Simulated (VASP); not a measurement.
Input of a VASP 6.6.1 run:

Contents of INCAR:

```
SYSTEM = SiCCl2
  PREC = Accurate
  ENCUT = 520
  EDIFF = 1E-6
  ISMEAR = 0
  SIGMA = 0.02
  LREAL = .False.
  LASPH = .True.
  NELM = 120
  ALGO = Normal
  ISIF = 2
  LWAVE = .False.
  LCHARG = .False.
  LDIPOL = .True.
  IDIPOL = 3
  DIPOL = 0.5 0.5 0.497
  GGA = PE
  IVDW = 12
  NBANDS = 19
  GGA_COMPAT = .False.
  NELMDL = -8
```

Contents of KPOINTS:

```
regular mesh
0
Gamma
  9 9 1
  0 0 0
```

File POSCAR:

```
SiCCl2
1.0
    3.4120000000      0.0000000000      0.0000000000
   -1.7060000000      2.9548786777      0.0000000000
    0.0000000000      0.0000000000     32.0000000000
C Si Cl
1 1 2
Direct
    0.3333333333      0.6666666667      0.5079720263
    0.6666666667      0.3333333333      0.4901256628
    0.3333333333      0.6666666667      0.5676714960
    0.6666666667      0.3333333333      0.4235777460
```

Potentials or basis: VASP PAW PBE potentials, release 64 (C, Si, Cl).

Command:

```console
$ cat potpaw_PBE.64/C/POTCAR potpaw_PBE.64/Si/POTCAR potpaw_PBE.64/Cl/POTCAR > POTCAR
$ mpirun -np 1 vasp_std > vasp.out
```

Q: Estimate the dispersion energy per atom.

A: -0.166 eV.

Q: Predict the band gap on the k mesh.

A: 2.03 eV.

Forces in eV/Å, atoms in the order of the input:
```
C    0.000  0.000  0.324
Si   0.000  0.000 -0.373
Cl   0.000  0.000 -1.383
Cl   0.000  0.000  1.432
```

Time and hardware: the PBE+D3(BJ) single point behind this (4 atoms in its input) needed 2.4 min (wall time) on one MPI rank of Intel Xeon (Emerald Rapids). The host was shared with other jobs, which can slow a run.
